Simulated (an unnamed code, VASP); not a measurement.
# Two plane-wave programs on Pt

```
CELL_PARAMETERS angstrom
-1.58526 1.58526 1.58526
1.58526 -1.58526 1.58526
1.58526 1.58526 -1.58526
ATOMIC_POSITIONS crystal
Pt 0.00000 0.00000 0.00000
```

Alike in both runs: functional PBE; k mesh 8 × 8 × 8; occupations gaussian, width 0.1 eV; no spin polarisation.

The unnamed code relaxed the structure, and its values are those at the end. VASP's run is a single point on that final structure, the one shown.

|  | VASP | unnamed code |
| --- | --- | --- |
| version | VASP 6.6.1 | unnamed code |
| potentials or method | VASP PAW PBE potentials, release 64 (Pt) | scalar-relativistic, plane waves, PAW |
| plane-wave cutoff (eV) | 500 | 420 |
| valence electrons in the cell | 10 | 18 |

```tsv
	VASP	unnamed code	unnamed code less VASP
gap on the k mesh at the Fermi level (eV)	none	none	-
pressure (GPa)	-0.5	-0.1	+0.39
```

A gap of «none» marks a metal or a gap that the smearing closes. With one functional, cell and mesh, what is left measures potentials, basis and numerics. VASP's potentials hold 10 valence electrons a cell and the unnamed code's 18, so a difference there can come from the potentials and not from the codes.

Neither program's run includes spin-orbit coupling.

Run times:

- unnamed code: 0.65 s of wall time on 2 threads of an AMD EPYC 9R45 (Zen 5), started by `dft run input.yaml --threads 2 --pin off --max-ram 5120MiB --backend cpu --events-out ev --progress --plain --runs-dir out`.

Each time is that of a single run on a shared host, so it is rough. The unnamed code's time covers its whole relaxation, of 5 steps. The unnamed code was a development build. These times show the scale of the cost.
